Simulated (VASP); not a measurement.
# CdSnO2 in VASP: a series of runs

Runs on CdSnO2. Level: PBE. Tasks: relaxation of cell and atoms, single point.

All numbers are computed with VASP 6.6.1; they aren't measurements. Logs are shortened: lines on timing, memory, paths and dates and some standing lists are left out, and cuts for length are marked.

## 1. The cell of the first run

It takes space group I4mm (No. 107, tetragonal). The conventional cell has a = 3.927 Å, b = 3.927 Å, c = 9.744 Å, α = 90.00°, β = 90.00°, γ = 90.00°. Cd (site symmetry 4mm) has 4 O at 2.30 Å and 1 Sn at 2.78 Å within 3.0 Å. Sn (site symmetry 4mm) has 4 O at 2.16 Å and 1 Cd at 2.78 Å within 2.9 Å. Within 2.9 Å of O (site symmetry 2mm) lie 2 Sn at 2.16 Å and 2 Cd at 2.30 Å and 4 O at 2.78 Å.

## 2. Relaxation of cell and atoms, PBE

File INCAR:

```
SYSTEM = CdSnO2
PREC = Accurate ; ENCUT = 600
EDIFF = 1E-6 ; ISMEAR = 0
SIGMA = 0.02 ; LREAL = .FALSE.
LASPH = .TRUE. ; NELM = 100
ALGO = Normal ; ISIF = 3
LWAVE = .FALSE. ; LCHARG = .FALSE.
GGA = PE ; IBRION = 2
NSW = 100 ; EDIFFG = -0.01
```

File KPOINTS:

```
regular mesh
0
G
  10 10 10
  0 0 0
```

File POSCAR:

```
CdSnO2
1.0
   -1.9632559134      1.9632559134      4.8718750722
    1.9632559134     -1.9632559134      4.8718750722
    1.9632559134      1.9632559134     -4.8718750722
Cd Sn O
1 1 2
Direct
    0.1143321154      0.1143321154      0.0000000000
    0.3994127583      0.3994127583      0.0000000000
    0.9912877923      0.4912877923      0.5000000000
    0.4912877923      0.9912877923      0.5000000000
```

Potentials or basis: VASP PAW PBE potentials, release 64 (Cd, Sn_d, O).

Run with:

```sh
$ cat potpaw_PBE.64/Cd/POTCAR potpaw_PBE.64/Sn_d/POTCAR potpaw_PBE.64/O/POTCAR > POTCAR
$ mpirun -np 1 vasp_std > vasp.out
```

OUTCAR:

```text
SYSTEM = CdSnO2
   PREC = Accurate
   ENCUT = 600
   EDIFF = 1E-6
   ISMEAR = 0
   LREAL = .FALSE.
   LASPH = .TRUE.
   NELM = 100
   ISIF = 3
   GGA = PE
   IBRION = 2
   NSW = 100
   EDIFFG = -0.01

 ion  position               nearest neighbor table
   1  0.114  0.114  0.000-   3 2.30   4 2.30   3 2.30   4 2.30   2 2.78   2 3.48   2 3.48   2 3.48
                             2 3.48
   2  0.399  0.399  0.000-   3 2.16   4 2.16   3 2.16   4 2.16   1 2.78   1 3.48   1 3.48   1 3.48
                             1 3.48
   3  0.991  0.491  0.500-   2 2.16   2 2.16   1 2.30   1 2.30
   4  0.491  0.991  0.500-   2 2.16   2 2.16   1 2.30   1 2.30

  LATTYP: Found a body centered tetragonal cell.
 ALAT       =     3.9265118268
 C/A-ratio  =     2.4815282811

  Lattice vectors:

 A1 = (  -1.9632559134,   1.9632559134,   4.8718750722)
 A2 = (   1.9632559134,  -1.9632559134,   4.8718750722)
 A3 = (   1.9632559134,   1.9632559134,  -4.8718750722)

Analysis of symmetry for initial positions (statically):
=====================================================================
 Subroutine PRICEL returns:
 Original cell was already a primitive cell.

 Routine SETGRP: Setting up the symmetry group for a
 body centered tetragonal supercell.

 Subroutine GETGRP returns: Found  8 space group operations
 (whereof  8 operations were pure point group operations)
 out of a pool of 16 trial point group operations.

The static configuration has the point symmetry C_4v.

Analysis of symmetry for dynamics (positions and initial velocities):
=====================================================================
 Subroutine PRICEL returns:
 Original cell was already a primitive cell.

 Routine SETGRP: Setting up the symmetry group for a
 body centered tetragonal supercell.

 Subroutine GETGRP returns: Found  8 space group operations
 (whereof  8 operations were pure point group operations)
 out of a pool of 16 trial point group operations.

The dynamic configuration has the point symmetry C_4v.

 Subroutine INISYM returns: Found  8 space group operations
 (whereof  8 operations are pure point group operations),
 and found     1 'primitive' translations

----------------------------------------------------------------------------------------

                                     Primitive cell

  volume of cell :      75.1121

  direct lattice vectors                    reciprocal lattice vectors
    -1.963255913  1.963255913  4.871875072     0.000000000  0.254678973  0.102629889
     1.963255913 -1.963255913  4.871875072     0.254678973  0.000000000  0.102629889
     1.963255913  1.963255913 -4.871875072     0.254678973  0.254678973  0.000000000

  length of vectors
     5.607487341  5.607487341  5.607487341     0.274580177  0.274580177  0.360170458

  position of ions in fractional coordinates (direct lattice)
     0.114332115  0.114332115  0.000000000
     0.399412758  0.399412758  0.000000000
     0.991287792  0.491287792  0.500000000
     0.491287792  0.991287792  0.500000000

  ion indices of the primitive-cell ions
   primitive index   ion index
                 1           1
                 2           2
                 3           3
                 4           4

----------------------------------------------------------------------------------------

 KPOINTS: regular mesh

Automatic generation of k-mesh.
 Grid dimensions read from file:
 generate k-points for:   10   10   10

 Generating k-lattice:

  Cartesian coordinates                     Fractional coordinates (reciprocal lattice)
     0.000000000  0.025467897  0.010262989     0.100000000  0.000000000  0.000000000
     0.025467897  0.000000000  0.010262989     0.000000000  0.100000000  0.000000000
     0.025467897  0.025467897  0.000000000     0.000000000  0.000000000  0.100000000

  Length of vectors
     0.027458018  0.027458018  0.036017046

  Shift w.r.t. Gamma in fractional coordinates (k-lattice)
     0.000000000  0.000000000  0.000000000

 Subroutine IBZKPT returns following result:
 ===========================================

 Found    102 irreducible k-points:

 Following reciprocal coordinates:
            Coordinates               Weight
  0.000000  0.000000  0.000000      1.000000
  0.100000  0.000000  0.000000      8.000000
  0.200000  0.000000  0.000000      8.000000
  0.300000  0.000000  0.000000      8.000000
  0.400000  0.000000 -0.000000      8.000000
  0.500000  0.000000 -0.000000      4.000000
[... 16 lines left out ...]
  0.300000  0.300000  0.000000      8.000000
  0.400000  0.300000 -0.000000     16.000000
 [... further k-points ...]
   k-points           NKPTS =    102   k-points in BZ     NKDIM =    102   number of bands    NBANDS=     23
   number of dos      NEDOS =    301   number of ions     NIONS =      4
   total plane-waves  NPLWV = 110592
   dimension x,y,z NGX =    48 NGY =   48 NGZ =   48
   dimension x,y,z NGXF=    96 NGYF=   96 NGZF=   96
   ions per type =               1   1   2
   NGX,Y,Z   is equivalent  to a cutoff of  14.23, 14.23, 14.23 a.u.
   NGXF,Y,Z  is equivalent  to a cutoff of  28.46, 28.46, 28.46 a.u.
 SYSTEM =  CdSnO2
   PREC   = accura    normal or accurate (medium, high low for compatibility)
   ISTART =      0    job   : 0-new  1-cont  2-samecut
   ICHARG =      2    charge: 1-file 2-atom 10-const
   ISPIN  =      1    spin polarized calculation?
   LNONCOLLINEAR =      F non collinear calculations
   LSORBIT =      F    spin-orbit coupling
   LASPH  =      T    aspherical Exc in radial PAW
   ENCUT  =  600.0 eV  44.10 Ry    6.64 a.u.  11.20 11.20 11.20*2*pi/ulx,y,z
   NELM   =    100;   NELMIN=  2; NELMDL= -5     # of ELM steps
   EDIFF  = 0.1E-05   stopping-criterion for ELM
   LREAL  =      F    real-space projection
   EDIFFG = -.1E-01   stopping-criterion for IOM
   NSW    =    100    number of steps for IOM
   IBRION =      2    ionic relax: 0-MD 1-quasi-New 2-CG
   NFREE  =      1    steps in history (QN), initial steepest desc. (CG)
   ISIF   =      3    stress and relaxation
   ISYM   =      2    0-nonsym 1-usesym 2-fastsym
   POTIM  = 0.5000    time-step for ionic-motion
   TEBEG  =    0.0;   TEEND  =   0.0 temperature during run
   PSTRESS=    0.0 pullay stress
   NELECT =      38.0000    total number of electrons
   NUPDOWN=      -1.0000    fix difference up-down
   EMIN   =  10.00;   EMAX   =-10.00  energy-range for DOS
   EFERMI =   0.00;   METHOD = LEGACY
   ISMEAR =     0;   SIGMA  =   0.02  broadening in eV -4-tet -1-fermi 0-gaus
   EFERMI_NEDOS =   21; number of points for ismear=-14 and -15
   IALGO  =     38    algorithm
   IMIX   =      4    mixing-type and parameters
     AMIX     =   0.40;   BMIX     =  1.00
     AMIX_MAG =   1.60;   BMIX_MAG =  1.00
  volume/ion in A,a.u.               =      18.78       126.72
  Fermi-wavevector in a.u.,A,eV,Ry     =   1.304466  2.465083 23.152097  1.701631
  Thomas-Fermi vector in A             =   2.435400
   LORBIT       =      0    0 simple, 1 ext, 2 COOP (PROOUT), +10 PAW based schemes
   GGA     = PE    functional components
   LHFCALC =     F    Hartree Fock is set to
   AEXX    =    0.0000 exact exchange contribution
   IVDW    =     0    specifies the selected vdW correction
   LEPSILON=     F    determine dielectric tensor
   LRPA    =     F    only Hartree local field effects (RPA)
 conjugate gradient relaxation of ions
 non-spin polarized calculation
 Gauss-broadening in eV      SIGMA  =   0.02
  energy-cutoff  :      600.00
  volume of cell :       75.11
 maximum number of plane-waves:      2525
 NGX is ok and might be reduce to    48
   NGX = 23   NGY = 23   NGZ = 23

--------------------------------------- Ionic step        1  -------------------------------------------

 number of electron      38.0000002 magnetization

 Free energy of the ion-electron system (eV)
  ---------------------------------------------------
  ext. energy  EPLUGINS =         0.00000000
  ---------------------------------------------------
  free energy    TOTEN  =       -19.22898109 eV

  energy without entropy =      -19.22898109  energy(sigma->0) =      -19.22898109

------------------------ aborting loop because EDIFF is reached ----------------------------------------

  FORCE on cell =-STRESS in cart. coord.  units (eV):
  Direction    XX          YY          ZZ          XY          YZ          ZX
  --------------------------------------------------------------------------------------
  -------------------------------------------------------------------------------------
  Total        0.1926028      0.1926028      0.1584824      0.0000000      0.0000000      0.0000000
  in kB        4.1083103      4.1083103      3.3805066      0.0000000      0.0000000      0.0000000
  external PRESSURE =       3.8657091 kB  Pullay stress =       0.0000000 kB
[... 175 lines left out ...]
  energy  without entropy=      -19.2296785448  energy(sigma->0) =      -19.22967854

--------------------------------------- Ionic step        6  -------------------------------------------

 number of electron      38.0000002 magnetization

 Free energy of the ion-electron system (eV)
  ---------------------------------------------------
  ext. energy  EPLUGINS =         0.00000000
  ---------------------------------------------------
  free energy    TOTEN  =       -19.22973089 eV

  energy without entropy =      -19.22973089  energy(sigma->0) =      -19.22973089

 E-fermi :   2.7798     XC(G=0):  -9.4239

 val. band max:        2.6830132625   @ k =  -0.4000   0.4000   0.4000
 cond. band min:       3.3028234333   @ k =   0.5000   0.5000   0.5000
 fundamental gap:      0.6198101708
 Fermi energy:         2.7798120738

 k-point     1 :       0.0000    0.0000    0.0000
  band No.  band energies     occupation
      1     -18.2212      2.00000
      2     -17.9660      2.00000
      3     -17.9084      2.00000
      4     -17.9084      2.00000
      5     -17.8149      2.00000
      6     -15.4388      2.00000
[... 613 lines left out ...]
     22       7.4512      0.00000
     23       9.4239      0.00000

 [... further k-points ...]

------------------------ aborting loop because EDIFF is reached ----------------------------------------

  FORCE on cell =-STRESS in cart. coord.  units (eV):
  Direction    XX          YY          ZZ          XY          YZ          ZX
  --------------------------------------------------------------------------------------
  -------------------------------------------------------------------------------------
  Total       -0.0043624     -0.0043624     -0.0005626      0.0000000      0.0000000      0.0000000
  in kB       -0.0927868     -0.0927868     -0.0119663      0.0000000      0.0000000      0.0000000
  external PRESSURE =      -0.0658466 kB  Pullay stress =       0.0000000 kB
[... 19 lines left out ...]
  FREE ENERGIE OF THE ION-ELECTRON SYSTEM (eV)
  ---------------------------------------------------
  free  energy   TOTEN  =       -19.2297308906 eV

  energy  without entropy=      -19.2297308906  energy(sigma->0) =      -19.22973089

 reached required accuracy - stopping structural energy minimisation
```

Run time: 16 min. Hardware: 1 thread of Intel Xeon Platinum 8488C (Sapphire Rapids), shared host; peak memory 0.5 GiB.

What came out:

* Free energy: -19.2297 eV
* Relaxed volume: 18.83 Å³/atom
* Relaxed cell: a = 5.617 Å, b = 5.617 Å, c = 5.617 Å, α = 139.07°, β = 139.07°, γ = 59.27°
* Space group after relaxing (to 0.1 Å): I4mm (No. 107)
* Energy gained by relaxing: 0.2 meV/atom
* Ionic steps: 6
* Pressure after relaxing: 0.0 GPa
* Largest force after relaxing: 0.005 eV/Å
* Band gap on the k mesh: 0.62 eV (least direct gap 0.96 eV)

Forces in eV/Å, atoms in the order of the input:
```
Cd   0.000  0.000 -0.001
Sn   0.000  0.000 -0.005
O    0.000  0.000  0.003
O    0.000  0.000  0.003
```

The path:
| step | energy change (eV) | largest force (eV/Å) | pressure (GPa) | volume (Å³) |
| --- | --- | --- | --- | --- |
| 1 | 0.0000 | 0.1090 | 0.39 | 75.11 |
| 2 | -0.0002 | 0.0802 | -0.36 | 75.61 |
| 3 | -0.0006 | 0.0249 | -0.03 | 75.39 |
| 4 | -0.0006 | 0.0219 | -0.04 | 75.39 |
| 5 | -0.0007 | 0.0148 | -0.03 | 75.37 |
| 6 | -0.0007 | 0.0052 | -0.01 | 75.33 |

Final structure:
```cif
data_structure
_symmetry_space_group_name_H-M 'P 1'
_symmetry_Int_Tables_number 1
_cell_length_a 5.6171
_cell_length_b 5.6171
_cell_length_c 5.6171
_cell_angle_alpha 139.069
_cell_angle_beta 139.069
_cell_angle_gamma 59.269
_cell_volume 75.33
loop_
_atom_site_label
_atom_site_type_symbol
_atom_site_fract_x
_atom_site_fract_y
_atom_site_fract_z
_atom_site_occupancy
Cd1 Cd 0.11501 0.11501 0.00000 1
Sn1 Sn 0.39911 0.39911 0.00000 1
O1 O 0.99110 0.49110 0.50000 1
O2 O 0.49110 0.99110 0.50000 1
```

Caveat: semilocal functionals underestimate gaps, and a narrow one can read as zero; spin-orbit coupling is left out, which moves the levels of the heavy elements.

## 3. Single point, PBE

File INCAR:

```
SYSTEM = CdSnO2
ALGO     = Normal         ! electronic algorithm
EDIFF    = 1E-6           ! SCF threshold, eV
ENCUT    = 520            ! plane-wave cutoff, eV
GGA      = PE             ! functional
ISIF     = 2              ! what is computed and relaxed
ISMEAR   = 0              ! smearing method
LASPH    = .TRUE.         ! aspherical terms in the spheres
LCHARG   = .FALSE.        ! write CHGCAR
LREAL    = .FALSE.        ! projectors in reciprocal space
LWAVE    = .FALSE.        ! write WAVECAR
NBANDS   = 48             ! bands
NELM     = 60             ! most SCF steps
PREC     = Accurate       ! precision mode
SIGMA    = 0.1            ! smearing width, eV
```

File KPOINTS:

```
k-points
0
G
  4 4 2
  0 0 0
```

File POSCAR:

```
CdSnO2
1.0
   -0.0767725795      3.8540610005     -0.7768349073
   -0.9142528779     -0.9133301619      5.4466889626
    7.6876855137     -0.1582144787     -1.5369059399
Cd Sn O
2 2 4
Direct
    0.1145518303      0.1254705953      0.5571280718
    0.1142940209      0.1250749944      0.0572040436
    0.4005850173      0.6953047663      0.2003457946
    0.4007199084      0.6955633949      0.7003492372
   -0.0081906687      0.8790406232      0.2461422776
   -0.0080596542      0.8793276741      0.7460716753
    0.4929768022      0.8808312666     -0.0036091921
    0.4931227438      0.8810021253      0.4963680919
```

Potentials or basis: VASP PAW PBE potentials, release 64 (Cd, Sn_d, O).

Run with:

```sh
$ cat potpaw_PBE.64/Cd/POTCAR potpaw_PBE.64/Sn_d/POTCAR potpaw_PBE.64/O/POTCAR > POTCAR
$ mpirun -np 1 vasp_std > vasp.out
```

Wall time 4.1 min (1 thread of Oxide Virtual Turin-like, shared host); peak memory 0.28 GiB.

It converged, with:

```yaml
Free_energy: -38.4494 eV
Pressure: 0.5 GPa
Largest_force: 0.117 eV/Å
Band_gap_on_the_k_mesh: 0.85 eV
```

Forces in eV/Å, atoms in the order of the input:
```
Cd   0.023  0.022  0.104
Cd   0.021  0.024  0.113
Sn  -0.003 -0.008 -0.034
Sn  -0.009 -0.008 -0.032
O   -0.012 -0.006 -0.038
O   -0.006 -0.005 -0.039
O   -0.008 -0.009 -0.038
O   -0.007 -0.010 -0.036
```

Stress tensor (GPa, compression positive):
```
 0.60 -0.02 -0.10
-0.02  0.58 -0.08
-0.10 -0.08  0.46
```

Levels at points of the mesh, in eV from the valence-band top:
```csv
k point,band 34,band 35,band 36,band 37,band 38,band 39,band 40,band 41,band 42,band 43
"(0.00, 0.00, 0.00)",-1.64,-1.03,-1.02,-1.01,-0.49,2.59,3.23,4.40,5.21,6.11
"(0.50, 0.00, 0.00)",-1.62,-1.12,-1.08,-0.50,-0.05,3.24,3.32,4.40,5.06,5.21
"(0.00, 0.50, 0.00)",-1.01,-0.98,-0.98,-0.48,-0.12,0.85,3.26,4.38,5.04,6.50
"(0.50, 0.50, 0.00)",-1.62,-1.12,-1.08,-0.49,-0.05,3.26,3.32,4.38,5.06,5.20
"(0.00, 0.00, 0.50)",-1.54,-1.30,-1.30,-1.13,-1.12,3.42,3.42,4.25,4.25,6.24
"(0.50, 0.00, 0.50)",-1.83,-0.80,-0.80,-0.61,-0.61,3.47,3.47,4.56,4.56,5.43
"(0.00, 0.50, 0.50)",-1.42,-1.27,-1.27,-0.11,-0.11,2.47,2.47,4.85,4.85,6.10
"(0.50, 0.50, 0.50)",-1.83,-0.80,-0.80,-0.61,-0.61,3.48,3.49,4.55,4.55,5.43
```

Caveat: the k points lie up to 0.43 Å⁻¹ apart; spin-orbit coupling is left out, which moves the levels of the heavy elements. A k mesh can miss the band edges.
